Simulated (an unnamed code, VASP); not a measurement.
One calculation of Cu2SnO, two programs

```
Cu Sn O
1.0
     4.10080    0.00000    0.00000
     0.00000    4.10080    0.00000
     0.00000    0.00000    3.53539
Cu Sn O
2 1 1
Direct
  0.50000 0.00000 0.00000
  0.00000 0.50000 0.00000
  0.00000 0.00000 0.00000
  0.50000 0.50000 0.50000
```

Change from the starting cell: species swapped into the CaFeO2 type (P4/mmm, No. 123).

Alike in both runs: task single point; functional PBE; k mesh 4 × 4 × 6; occupations gaussian, width 0.1 eV; collinear spin.

|  | VASP | unnamed code |
| --- | --- | --- |
| version | VASP 6.6.1 | unnamed code |
| potentials or method | VASP PAW PBE potentials, release 64 (Cu, Sn_d, O) | scalar-relativistic, plane waves, PAW |
| plane-wave cutoff (eV) | 600 | 420 |
| valence electrons in the cell | 42 | 58 |

|  | VASP | unnamed code | unnamed code less VASP |
| --- | --- | --- | --- |
| gap on the k mesh at the Fermi level (eV) | none | none | - |
| net moment per atom (μB) | 0.00 | 0.00 | 0.000 |

A gap of «none» marks a metal or a gap that the smearing closes. VASP's potentials hold 42 valence electrons a cell and the unnamed code's 58, so a difference there can come from the potentials and not from the codes. The unnamed code's warnings: seeded moment not kept.

The k mesh is coarse, so the values compare programs but aren't converged.

Run times:

|  | VASP | unnamed code |
| --- | --- | --- |
| wall time | not given | 8.4 s |
| run on | 1 core | 1 thread |
| processor | virtual AMD Turin | Intel Xeon 6975P-C (Granite Rapids) |
| launch command | `mpirun -np 1 vasp_std > vasp.out` | `dft run input.yaml --threads 1 --pin off --max-ram 2560MiB --backend cpu --events-out ev --progress --plain --runs-dir out` |

Each time is that of a single run on a host shared with other jobs, which can slow it. A time includes anything else that the run computed. The unnamed code was a development build.
